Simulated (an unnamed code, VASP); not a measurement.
## MnS: VASP beside the unnamed code

```xyz
2
Lattice="0.0000 2.8000 2.8000 2.8000 0.0000 2.8000 2.8000 2.8000 0.0000" Properties=species:S:1:pos:R:3 pbc="T T T"
Mn    0.0000    0.0000    0.0000
S     4.2000    4.2000    4.2000
```

Alike in both runs: task electric field gradients; functional PBE; k mesh 10 × 10 × 10; occupations fermi-dirac, width 0.03 eV; collinear spin.

|  | VASP | unnamed code |
| --- | --- | --- |
| version | VASP 6.6.1 | unnamed code |
| potentials or method | VASP PAW PBE potentials, release 64 (Mn_pv, S) | PAW with the unnamed code's default frozen-core files, scalar-relativistic |
| plane-wave cutoff (eV) | 520 | 420 |
| valence electrons in the cell | 19 | 21 |

The unnamed code gave:

| Item | Value |
| --- | --- |
| pressure (GPa) | 1.2 |
| net moment per atom (μB) | 2.47 |
| size of the moment on the site where the two differ most (μB) | 4.16 |

Q: What did VASP give for the same quantities?

A: Pressure (GPa): 1.2; net moment per atom (μB): 2.47; size of the moment on the site where the two differ most (μB): 4.33.

Site moments also hang on the region over which each program counts them. With one functional, cell and mesh, what is left measures potentials, basis and numerics. VASP's potentials hold 19 valence electrons a cell and the unnamed code's 21, so a difference there can come from the potentials and not from the codes.
